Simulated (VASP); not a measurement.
# BN (P6_3/mmc) in VASP: a series of runs

Runs on BN. Level: PBE+D3(BJ). Tasks: single point, relaxation of shape and atoms at fixed volume.

Program: VASP 6.6.1. These are calculated values, not measurements. Logs are shortened: lines on timing, memory, paths and dates and some standing lists are left out, and cuts for length are marked.

### 1 The cell of the first run

The structure is hexagonal, space group P6_3/mmc (No. 194). Conventional cell: a = 2.510 Å, b = 2.510 Å, c = 6.993 Å, α = 90.00°, β = 90.00°, γ = 120.00°. Within 1.9 Å of B (site symmetry -6m2) lie 3 N at 1.45 Å. Within 1.9 Å of N (site symmetry -6m2) lie 3 B at 1.45 Å.

### 2 Single point, PBE+D3(BJ) (9.54 Å³/atom)

INCAR

```
SYSTEM = BN
  ALGO = Normal
  EDIFF = 1E-6
  ENCUT = 600
  GGA = PE
  GGA_COMPAT = .FALSE.
  ISIF = 2
  ISMEAR = 0
  IVDW = 12
  LASPH = .TRUE.
  LCHARG = .TRUE.
  LELF = .TRUE.
  LREAL = .FALSE.
  LVHAR = .TRUE.
  LWAVE = .FALSE.
  NBANDS = 16
  NELM = 120
  PREC = Accurate
  SIGMA = 0.02
```

KPOINTS

```
k-points
0
G
  12 12 4
  0 0 0
```

POSCAR

```
BN
1.0
    2.5101612149      0.0000000000      0.0000000000
   -1.2550806074      2.1738633797      0.0000000000
    0.0000000000      0.0000000000      6.9928598419
B N
2 2
Direct
    0.3333333333      0.6666666667      0.2500000000
    0.6666666667      0.3333333333      0.7500000000
    0.3333333333      0.6666666667      0.7500000000
    0.6666666667      0.3333333333      0.2500000000
```

Potentials or basis: VASP PAW PBE potentials, release 64 (B, N).

Started as:

```
cat potpaw_PBE.64/B/POTCAR potpaw_PBE.64/N/POTCAR > POTCAR
mpirun -np 1 vasp_std > vasp.out
```

OUTCAR:

```text
SYSTEM = BN
   EDIFF = 1E-6
   ENCUT = 600
   GGA = PE
   ISIF = 2
   ISMEAR = 0
   IVDW = 12
   LASPH = .TRUE.
   LREAL = .FALSE.
   NELM = 120
   PREC = Accurate
 IVDW          = 12

 ion  position               nearest neighbor table
   1  0.333  0.667  0.250-   4 1.45   4 1.45   4 1.45
   2  0.667  0.333  0.750-   3 1.45   3 1.45   3 1.45
   3  0.333  0.667  0.750-   2 1.45   2 1.45   2 1.45
   4  0.667  0.333  0.250-   1 1.45   1 1.45   1 1.45

  LATTYP: Found a hexagonal cell.
 ALAT       =     2.5101612149
 C/A-ratio  =     2.7858210064

  Lattice vectors:

 A1 = (   2.5101612149,   0.0000000000,   0.0000000000)
 A2 = (  -1.2550806074,   2.1738633797,   0.0000000000)
 A3 = (   0.0000000000,   0.0000000000,   6.9928598419)

Analysis of symmetry for initial positions (statically):
=====================================================================
 Subroutine PRICEL returns:
 Original cell was already a primitive cell.

 Routine SETGRP: Setting up the symmetry group for a
 hexagonal supercell.

 Subroutine GETGRP returns: Found 24 space group operations
 (whereof 12 operations were pure point group operations)
 out of a pool of 24 trial point group operations.

The static configuration has the point symmetry D_3d.
 The point group associated with its full space group is D_6h.

Analysis of symmetry for dynamics (positions and initial velocities):
=====================================================================
 Subroutine PRICEL returns:
 Original cell was already a primitive cell.

 Routine SETGRP: Setting up the symmetry group for a
 hexagonal supercell.

 Subroutine GETGRP returns: Found 24 space group operations
 (whereof 12 operations were pure point group operations)
 out of a pool of 24 trial point group operations.

The dynamic configuration has the point symmetry D_3d.
 The point group associated with its full space group is D_6h.

 Subroutine INISYM returns: Found 24 space group operations
 (whereof 12 operations are pure point group operations),
 and found     1 'primitive' translations

----------------------------------------------------------------------------------------

                                     Primitive cell

  volume of cell :      38.1583

  direct lattice vectors                    reciprocal lattice vectors
     2.510161215  0.000000000  0.000000000     0.398380787  0.230005255  0.000000000
    -1.255080607  2.173863380  0.000000000     0.000000000  0.460010509  0.000000000
[... 94 lines left out ...]
   NFREE  =      0    steps in history (QN), initial steepest desc. (CG)
   ISIF   =      2    stress and relaxation
   ISYM   =      2    0-nonsym 1-usesym 2-fastsym
   POTIM  = 0.5000    time-step for ionic-motion
   TEBEG  =    0.0;   TEEND  =   0.0 temperature during run
   PSTRESS=    0.0 pullay stress
   NELECT =      16.0000    total number of electrons
   NUPDOWN=      -1.0000    fix difference up-down
   EMIN   =  10.00;   EMAX   =-10.00  energy-range for DOS
   EFERMI =   0.00;   METHOD = LEGACY
   ISMEAR =     0;   SIGMA  =   0.02  broadening in eV -4-tet -1-fermi 0-gaus
   EFERMI_NEDOS =   21; number of points for ismear=-14 and -15
   IALGO  =     38    algorithm
   IMIX   =      4    mixing-type and parameters
     AMIX     =   0.40;   BMIX     =  1.00
     AMIX_MAG =   1.60;   BMIX_MAG =  1.00
  volume/ion in A,a.u.               =       9.54        64.38
  Fermi-wavevector in a.u.,A,eV,Ry     =   1.225327  2.315532 20.428138  1.501426
  Thomas-Fermi vector in A             =   2.360369
   LORBIT       =      0    0 simple, 1 ext, 2 COOP (PROOUT), +10 PAW based schemes
   GGA     = PE    functional components
   LHFCALC =     F    Hartree Fock is set to
   AEXX    =    0.0000 exact exchange contribution
   IVDW    =    12    specifies the selected vdW correction
   LEPSILON=     F    determine dielectric tensor
   LRPA    =     F    only Hartree local field effects (RPA)
 non-spin polarized calculation
 Gauss-broadening in eV      SIGMA  =   0.02
  energy-cutoff  :      600.00
  volume of cell :       38.16
 maximum number of plane-waves:      1296
 NGX is ok and might be reduce to    20

 number of electron      16.0000000 magnetization

 Free energy of the ion-electron system (eV)
  ---------------------------------------------------
  ext. energy  EPLUGINS =         0.00000000
  ---------------------------------------------------
  free energy    TOTEN  =       -35.18853337 eV

  energy without entropy =      -35.18853337  energy(sigma->0) =      -35.18853337

 E-fermi :   1.9958     XC(G=0):  -9.7136

 val. band max:        1.8393140423   @ k =   0.3333   0.3333   0.5000
 cond. band min:       6.1800783756   @ k =   0.5000  -0.0000   0.0000
 fundamental gap:      4.3407643333
 Fermi energy:         1.9958335854

 k-point     1 :       0.0000    0.0000    0.0000
  band No.  band energies     occupation
      1     -15.8720      2.00000
      2     -15.6754      2.00000
      3      -4.1309      2.00000
      4      -2.4849      2.00000
      5       0.4991      2.00000
      6       0.4991      2.00000
[... 433 lines left out ...]
      3      -5.0250      2.00000
      4      -4.9905      2.00000
      5      -1.7317      2.00000
      6      -1.7051      2.00000
[... 8 lines left out ...]
     15      18.2926      0.00000
     16      20.3282      0.00000

 [... further k-points ...]

------------------------ aborting loop because EDIFF is reached ----------------------------------------

 Edisp (eV)   -0.52728

 E8    (eV) :    -0.1534

  FORCE on cell =-STRESS in cart. coord.  units (eV):
  Direction    XX          YY          ZZ          XY          YZ          ZX
  --------------------------------------------------------------------------------------
  -------------------------------------------------------------------------------------
  Total      -0.33718    -0.33718    -0.33005    -0.00000     0.00000     0.00000
  in kB     -14.15730   -14.15730   -13.85796    -0.00000     0.00000     0.00000
  external pressure =      -14.06 kB  Pullay stress =        0.00 kB

 VOLUME and BASIS-vectors are now :
 -----------------------------------------------------------------------------
  energy-cutoff  :      600.00
  volume of cell :       38.16
      direct lattice vectors                 reciprocal lattice vectors
     2.510161215  0.000000000  0.000000000     0.398380787  0.230005255  0.000000000
    -1.255080607  2.173863380  0.000000000     0.000000000  0.460010509  0.000000000
     0.000000000  0.000000000  6.992859842     0.000000000  0.000000000  0.143003009

 POSITION                                       TOTAL-FORCE (eV/Angst)
 -----------------------------------------------------------------------------------
     -0.00000      1.44924      1.74821        -0.000000      0.000000      0.000000
      1.25508      0.72462      5.24464         0.000000      0.000000      0.000000
     -0.00000      1.44924      5.24464        -0.000000     -0.000000      0.000000
      1.25508      0.72462      1.74821         0.000000      0.000000      0.000000
 -----------------------------------------------------------------------------------
    total drift:                                0.000000     -0.000000      0.000000

  FREE ENERGIE OF THE ION-ELECTRON SYSTEM (eV)
  ---------------------------------------------------
  free  energy   TOTEN  =       -35.7158176407 eV

  energy  without entropy=      -35.7158176407  energy(sigma->0) =      -35.71581764
```

Wall time 34 s (1 thread of Intel Xeon 8481C, shared host); peak memory 0.19 GiB.

What came out:

```yaml
Free_energy: -35.7158 eV
Pressure: -1.4 GPa
Band_gap_on_the_k_mesh: 4.34 eV (least direct gap 4.64 eV)
Dispersion_energy_per_atom: -0.132 eV
```

Levels at points of the mesh, in eV from the valence-band top:
| k point | band 5 | band 6 | band 7 | band 8 | band 9 | band 10 | band 11 | band 12 |
| --- | --- | --- | --- | --- | --- | --- | --- | --- |
| (0.00, 0.00, 0.00) | -1.34 | -1.34 | -1.32 | -1.32 | 4.97 | 9.69 | 11.50 | 11.50 |
| (0.50, 0.00, 0.00) | -4.13 | -4.09 | -1.29 | -0.53 | 4.34 | 5.43 | 9.43 | 9.91 |
| (0.00, 0.00, 0.50) | -1.33 | -1.33 | -1.33 | -1.33 | 7.06 | 7.06 | 11.54 | 11.54 |
| (0.50, 0.00, 0.50) | -4.11 | -4.11 | -0.91 | -0.91 | 4.74 | 4.74 | 9.81 | 9.81 |

[end of part 1 of 2]
